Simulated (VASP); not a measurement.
# Sn: electric field gradients with r2SCAN

Crystal: Sn.

```
Sn
1.0
    -1.90312    1.90312    1.90312
     1.90312   -1.90312    1.90312
     1.90312    1.90312   -1.90312
Sn
1
Direct
  0.00000 0.00000 0.00000
```

This isn't the form of Sn at room conditions, which is tetragonal (white tin).

```yaml
Program: VASP 6.6.1
Task: electric field gradients
Functional: r2SCAN
Potentials_or_basis: VASP PAW PBE potentials, release 64 (Sn_d)
Cutoff: 520 eV
k_mesh: 15 × 15 × 15
Occupations: fermi-dirac, width 0.03 eV
Spin: no spin polarisation
Dipole_correction: no
Further_INCAR_settings: ALGO = Normal; EDIFF = 1e-08; NBANDS = 13
```

| Item | Value |
| --- | --- |
| Pressure | -1.3 GPa |
| Band gap on the k mesh | zero (bands 7 and 8 overlap by 10.86 eV) |
| Largest electric field gradient by atom | zero within the noise of the run |

Levels at points of the mesh, in eV from the Fermi level:
```
           k point  band 5  band 6  band 7  band 8  band 9  band 10
(0.00, 0.00, 0.00)  -22.15  -11.57    8.26    8.26    8.26    12.86
```

Wall time 4.8 min on 1 thread of AMD EPYC 7R43 64-Core Processor (Zen 3), with other jobs on the host, peak memory 0.15 GiB.

Caveat: the PAW data sets were made with another functional, which shifts forces and pressure a little; spin-orbit coupling is left out, which moves the levels of the heavy elements.
